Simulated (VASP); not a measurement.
Input of a VASP 6.6.1 run:

Contents of POSCAR:

```
Ti
1.0
   -1.6410000000      1.6410000000      1.6410000000
    1.6410000000     -1.6410000000      1.6410000000
    1.6410000000      1.6410000000     -1.6410000000
Ti
1
Direct
    0.0000000000      0.0000000000      0.0000000000
```

File INCAR.step1:

```
SYSTEM = Ti
  PREC = Accurate
  ENCUT = 550
  EDIFF = 1E-5
  ISMEAR = -1
  SIGMA = 0.05
  LREAL = .FALSE.
  LASPH = .TRUE.
  NELM = 120
  ALGO = Normal
  LWAVE = .TRUE.
  LCHARG = .FALSE.
  GGA = PE
  NBANDS = 12
  GGA_COMPAT = .FALSE.
  IBRION = 2
  ISIF = 3
  EDIFFG = -0.005
  NELMIN = 4
  NSW = 100
  KPAR = 8
```

INCAR.step2

```
SYSTEM = Ti
  PREC = Accurate
  ENCUT = 550
  EDIFF = 1E-7
  ISMEAR = -1
  SIGMA = 0.05
  LREAL = .FALSE.
  LASPH = .TRUE.
  NELM = 120
  ALGO = Normal
  ISIF = 3
  LWAVE = .FALSE.
  LCHARG = .FALSE.
  GGA = PE
  LHFCALC = .TRUE.
  AEXX = 0.25
  PRECFOCK = Normal
  IBRION = 2
  NSW = 60
  EDIFFG = -0.01
  ISTART = 1
  GGA_COMPAT = .FALSE.
  NELMIN = 4
  KPAR = 8
```

KPOINTS

```
regular mesh
0
G
  6 6 6
  0 0 0
```

Potentials or basis: VASP PAW PBE potentials, release 64 (Ti_sv).

Command:

```bash
$ cat potpaw_PBE.64/Ti_sv/POTCAR > POTCAR
$ cp INCAR.step1 INCAR
$ mpirun -np 8 vasp_std > vasp.out
$ cp INCAR.step2 INCAR
$ mpirun -np 8 vasp_std > vasp.out
```

Q: Predict the relaxed cell.

A: a = 2.819 Å, b = 2.819 Å, c = 2.819 Å, α = 109.47°, β = 109.47°, γ = 109.47°.

Q: Predict the space group after relaxing (to 0.1 Å).

A: Im-3m (No. 229).

Final structure:
```
Ti
1.0
    -1.62754    1.62754    1.62754
     1.62754   -1.62754    1.62754
     1.62754    1.62754   -1.62754
Ti
1
Direct
  0.00000 0.00000 0.00000
```

The PBE0 cell relaxation behind this took 8.2 min of wall time on 8 MPI ranks of AMD EPYC 7R13 (Zen 3). The host was shared, so the time is rough.
